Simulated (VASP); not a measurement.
# SiC (F-43m) in VASP: vibrations by perturbation theory with PBE

Aim: the vibrations by perturbation theory of SiC with PBE.

Program: VASP 6.6.1. These are calculated values, not measurements. Logs are shortened: lines on timing, memory, paths and dates and some standing lists are left out, and cuts for length are marked.

## 1. The cell of the first run

The structure is cubic, space group F-43m (No. 216). Conventional cell: a = 4.358 Å, b = 4.358 Å, c = 4.358 Å, α = 90.00°, β = 90.00°, γ = 90.00°. Within 2.5 Å of Si (site symmetry -43m) lie 4 C at 1.89 Å. Within 2.5 Å of C (site symmetry -43m) lie 4 Si at 1.89 Å.

## 2. Vibrations by perturbation theory, PBE

Contents of INCAR:

```
  PREC = Accurate
  ENCUT = 600
  EDIFF = 1E-8
  ISMEAR = 0
  SIGMA = 0.01
  LREAL = False
  LASPH = True
  NELM = 120
  ALGO = Normal
  ISIF = 2
  LWAVE = False
  LCHARG = False
  GGA = PE
  NBANDS = 11
  IBRION = 8
  NSW = 1
  LEPSILON = True
  GGA_COMPAT = False
```

Contents of KPOINTS:

```
regular mesh
0
Gamma
  10 10 10
```

Contents of POSCAR:

```
SiC
1.0
    0.0000000000      2.1790000000      2.1790000000
    2.1790000000      0.0000000000      2.1790000000
    2.1790000000      2.1790000000      0.0000000000
Si C
1 1
Direct
    0.0000000000      0.0000000000      0.0000000000
    0.2500000000      0.2500000000      0.2500000000
```

Potentials or basis: VASP PAW PBE potentials, release 64 (Si, C).

Command:

```sh
$ cat potpaw_PBE.64/Si/POTCAR potpaw_PBE.64/C/POTCAR > POTCAR
$ mpirun -np 1 vasp_std > vasp.out
```

OUTCAR:

```text
PREC = Accurate
   ENCUT = 600
   EDIFF = 1E-8
   ISMEAR = 0
   LREAL = False
   LASPH = True
   NELM = 120
   ISIF = 2
   GGA = PE
   IBRION = 8
   NSW = 1
   LEPSILON = True

 ion  position               nearest neighbor table
   1  0.000  0.000  0.000-   2 1.89   2 1.89   2 1.89   2 1.89
   2  0.250  0.250  0.250-   1 1.89   1 1.89   1 1.89   1 1.89

  LATTYP: Found a face centered cubic cell.
 ALAT       =     4.3580000000

  Lattice vectors:

 A1 = (   0.0000000000,   2.1790000000,   2.1790000000)
 A2 = (   2.1790000000,   0.0000000000,   2.1790000000)
 A3 = (   2.1790000000,   2.1790000000,   0.0000000000)

Analysis of symmetry for initial positions (statically):
=====================================================================
 Subroutine PRICEL returns:
 Original cell was already a primitive cell.

 Routine SETGRP: Setting up the symmetry group for a
 face centered cubic supercell.

 Subroutine GETGRP returns: Found 24 space group operations
 (whereof 24 operations were pure point group operations)
 out of a pool of 48 trial point group operations.

The static configuration has the point symmetry T_d .

Analysis of symmetry for dynamics (positions and initial velocities):
=====================================================================
 Subroutine PRICEL returns:
 Original cell was already a primitive cell.

 Routine SETGRP: Setting up the symmetry group for a
 face centered cubic supercell.

 Subroutine GETGRP returns: Found 24 space group operations
 (whereof 24 operations were pure point group operations)
 out of a pool of 48 trial point group operations.

The dynamic configuration has the point symmetry T_d .

 Subroutine INISYM returns: Found 24 space group operations
 (whereof 24 operations are pure point group operations),
 and found     1 'primitive' translations

----------------------------------------------------------------------------------------

                                     Primitive cell

[... 568 lines left out ...]
 ------------------------------------------------------
           6.998824     0.000000    -0.000000
           0.000000     6.998824    -0.000000
           0.000000    -0.000000     6.998824
 ------------------------------------------------------

 PIEZOELECTRIC TENSOR (including local field effects)  for field in x, y, z        (e  Angst)
          XX          YY          ZZ          XY          YZ          ZX
  --------------------------------------------------------------------------------
  x    -0.00000    -0.00000     0.00000     0.00000    -1.27648     0.00000
  y     0.00000     0.00000     0.00000     0.00000     0.00000    -1.27648
  z    -0.00000     0.00000    -0.00000    -1.27648     0.00000     0.00000

 PIEZOELECTRIC TENSOR (including local field effects)  for field in x, y, z        (C/m^2)
          XX          YY          ZZ          XY          YZ          ZX
  --------------------------------------------------------------------------------
  x    -0.00000    -0.00000     0.00000     0.00000    -0.98837     0.00000
  y     0.00000     0.00000     0.00000     0.00000     0.00000    -0.98837
  z    -0.00000     0.00000    -0.00000    -0.98837     0.00000     0.00000

 BORN EFFECTIVE CHARGES (including local field effects) (in |e|, cummulative output)
 ---------------------------------------------------------------------------------
 ion    1
    1     2.69559     0.00000     0.00000
    2     0.00000     2.69559     0.00000
    3     0.00000     0.00000     2.69559
 ion    2
    1    -2.69559     0.00000     0.00000
    2     0.00000    -2.69559     0.00000
    3    -0.00000    -0.00000    -2.69559

 INTERNAL STRAIN TENSOR FOR ION    2 for displacements in x,y,z  (eV/Angst):
          X           Y           Z          XY          YZ          ZX
  --------------------------------------------------------------------------------
  x    -0.00000     0.00000     0.00000     0.00000    -8.28821     0.00000
  y     0.00000    -0.00000     0.00000     0.00000     0.00000    -8.28821
  z     0.00000     0.00000    -0.00000    -8.28821     0.00000     0.00000

 SECOND DERIVATIVES (NOT SYMMETRIZED)
 ------------------------------------
               1X          1Y          1Z          2X          2Y          2Z
  1X   -19.200927    0.000000    0.000000   19.200927    0.000000    0.000000
  1Y     0.000000  -19.200927    0.000000    0.000000   19.200927    0.000000
  1Z     0.000000    0.000000  -19.200927    0.000000    0.000000   19.200927
  2X    19.202538    0.000000    0.000000  -19.202538    0.000000    0.000000
  2Y     0.000000   19.202538    0.000000    0.000000  -19.202538    0.000000
  2Z     0.000000    0.000000   19.202538    0.000000    0.000000  -19.202538

 Eigenvectors and eigenvalues of the dynamical matrix
 ----------------------------------------------------

   1 f  =   23.618283 THz   148.398046 2PiTHz  787.821106 cm-1    97.677324 meV
             X         Y         Z           dx          dy          dz
      0.000000  0.000000  0.000000    -0.547301    0.000000    0.000000
      1.089500  1.089500  1.089500     0.836936    0.000000    0.000000
[... 21 lines left out ...]
   6 f/i=    0.000454 THz     0.002852 2PiTHz    0.015140 cm-1     0.001877 meV
             X         Y         Z           dx          dy          dz
      0.000000  0.000000  0.000000    -0.836936    0.000000    0.000000
      1.089500  1.089500  1.089500    -0.547301    0.000000    0.000000

--------------------------------------------------------------------------------------------------------

 MACROSCOPIC STATIC DIELECTRIC TENSOR IONIC CONTRIBUTION
 ------------------------------------------------------
           3.309258     0.000000     0.000000
           0.000000     3.309258     0.000000
           0.000000     0.000000     3.309258
 ------------------------------------------------------

 ELASTIC MODULI CONTR FROM IONIC RELAXATION (kBar)
 Direction    XX          YY          ZZ          XY          YZ          ZX
 --------------------------------------------------------------------------------
 XX          -0.0000      0.0000      0.0000      0.0000     -0.0000      0.0000
 YY           0.0000     -0.0000      0.0000      0.0000      0.0000     -0.0000
 ZZ           0.0000      0.0000     -0.0000     -0.0000      0.0000      0.0000
 XY           0.0000      0.0000     -0.0000   -253.5981      0.0000      0.0000
 YZ          -0.0000      0.0000      0.0000      0.0000   -253.5981      0.0000
 ZX           0.0000     -0.0000      0.0000      0.0000      0.0000   -253.5981
 --------------------------------------------------------------------------------

 PIEZOELECTRIC TENSOR IONIC CONTR  for field in x, y, z        (C/m^2)
          XX          YY          ZZ          XY          YZ          ZX
  --------------------------------------------------------------------------------
  x     0.00000     0.00000     0.00000     0.00000     0.86201     0.00000
  y     0.00000     0.00000     0.00000     0.00000     0.00000     0.86201
  z     0.00000     0.00000     0.00000     0.86201     0.00000     0.00000
```

stdout:

```text
POSCAR found type information on POSCAR SiC
 POSCAR found :  2 types and       2 ions
 scaLAPACK will be used
 LDA part: xc-table for (Slater+PW92), standard interpolation
 POSCAR, INCAR and KPOINTS ok, starting setup
 FFT: planning ... GRIDC
 FFT: planning ... GRID_SOFT
 FFT: planning ... GRID
 WAVECAR not read
 entering main loop
[... 23 lines left out ...]
  Direction:   3
 dielectric tensor                  component  3 :     1.072     1.508     6.999
 Linear response DOF=           2
 Linear response progress:
 first order change of Fermi-energy  -0.66726E-01
 force on displaced ion       1 direction 1 : -19.201  -0.000  -0.000
 Born effective charge ion    1 direction 1 :   2.692   0.000   0.000
 Linear response progress:
 first order change of Fermi-energy   0.71137E-01
 force on displaced ion       2 direction 1 : -19.203  -0.000  -0.000
 Born effective charge ion    2 direction 1 :  -2.700   0.000   0.000
 Born effective charges drift removed
 Linear response finished
```

Run time: 9.6 min. Hardware: 1 thread of Intel Xeon (Emerald Rapids), shared host; peak memory 0.25 GiB.

Results:

| Property | Result |
| --- | --- |
| Electronic dielectric tensor (diagonal) | 7.00 |
| Born charges (mean of the diagonal) | Si +2.70; C -2.70 e |
| Highest phonon frequency at Γ, LO-TO splitting left out | 788 cm⁻¹ |

Phonon frequencies in cm⁻¹ (negative: imaginary):
```
              q point        frequencies
(0.000, 0.000, 0.000)  0 0 0 788 788 788
```

Electronic dielectric tensor:
```
7.00 0.00 0.00
0.00 7.00 0.00
0.00 0.00 7.00
```

Born effective charge tensors (e):
atom 1, Si
```
2.70 0.00 0.00
0.00 2.70 0.00
0.00 0.00 2.70
```
atom 2, C
```
-2.70  0.00  0.00
 0.00 -2.70  0.00
 0.00  0.00 -2.70
```

Caveat: the cell stands under pressure or tension, which shifts response properties.
